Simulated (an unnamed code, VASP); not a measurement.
# ScHg: VASP beside the unnamed code

```
Sc Hg
1.0
     3.49156    0.00000    0.00000
     0.00000    3.49156    0.00000
     0.00000    0.00000    3.49156
Sc Hg
1 1
Direct
  0.50000 0.50000 0.50000
  0.00000 0.00000 0.00000
```

Change from the starting cell: volume scaled by 1.01, crystal datasets.

Alike in both runs: task electric field gradients; functional PBEsol; k mesh 12 × 12 × 12; occupations fermi-dirac, width 0.08 eV; no spin polarisation.

|  | VASP | unnamed code |
| --- | --- | --- |
| version | VASP 6.6.1 | unnamed code |
| potentials or method | VASP PAW PBE potentials, release 64 (Sc_sv, Hg), cutoff 520 eV | all-electron PAW with datasets made for the crystal, scalar-relativistic |

|  | VASP | unnamed code | unnamed code less VASP |
| --- | --- | --- | --- |
| pressure (GPa) | -1.6 | -1.7 | -0.16 |

VASP's potentials were made for PBE, not for PBEsol. The unnamed code ran all-electron here, and VASP with PAW potentials.

Neither program's run includes spin-orbit coupling.

Time and hardware:

|  | VASP | unnamed code |
| --- | --- | --- |
| wall time | not given | 12 s |
| run on | 1 core | 1 thread |
| processor | Intel Xeon 8259CL | Arm Neoverse V2 |
| launch command | `mpirun -np 1 vasp_std > vasp.out` | `dft run input.yaml --threads 1 --pin off --max-ram 3072MiB --backend cpu --events-out ev --progress --plain --runs-dir out` |

Each run was timed once on a host shared with other jobs, which can slow it. A time includes anything else that the run computed. The unnamed code was a development build. These times show the scale of the cost.
